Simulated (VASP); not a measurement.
Runs of VASP 6.6.1 on P. The structure is that of space group Im-3m (No. 229), or close to it. The cells are those of the table. This isn't the form of P at room conditions, which is orthorhombic.

```csv
task,level,potentials or basis,cell,cutoff (eV),gap on the mesh (eV),pressure (GPa)
electric field gradients,PBEsol,"VASP PAW PBE potentials, release 64 (P)","a = 2.646 Å, angles 109.5°, 1 atom",400,none,-3.8
single point,LDA,"VASP PAW LDA potentials, release 64 (P)","a = 2.646 Å, angles 109.5°, 1 atom",500,none,(a)
electric field gradients,PBEsol,"VASP PAW PBE potentials, release 64 (P)","a = 2.610 Å, angles 109.5°, 1 atom",400,none,0.2
single point,PBEsol,"VASP PAW PBE potentials, release 64 (P)","a = 2.610 Å, angles 109.5°, 1 atom",500,none,0.2
single point,PBE,"VASP PAW PBE potentials, release 64 (P)","a = 2.646 Å, angles 109.5°, 1 atom",500,none,-0.2
```

Alike in all rows: no spin polarisation; k mesh 16 × 16 × 16; smearing fermi-dirac 0.03 eV.

Q: Fill in the values left out.

A: (a) -4.8.

Caveats: an odd number of electrons without spin polarisation forces a metal; a magnetic or distorted state may lie lower; the PAW data sets were made with another functional, which shifts forces and pressure a little (at least some runs); the cell stands under tension (at least some runs).

A gap of «none» marks levels without a gap at the run's occupations.

Time and hardware: 5 timed runs behind this took 5.4 to 19 s of wall time each (median 8.8 s), on one MPI rank of Intel Xeon (Emerald Rapids) or Intel Xeon 8481C. Among them: PBE single point, 8.7 s; LDA single point, 8.8 s; PBEsol single point, 11 s. Launch command: `mpirun -np 1 vasp_std > vasp.out`. The times give a sense of scale, and aren't a controlled comparison. The hosts were shared with other jobs, which can slow a run.
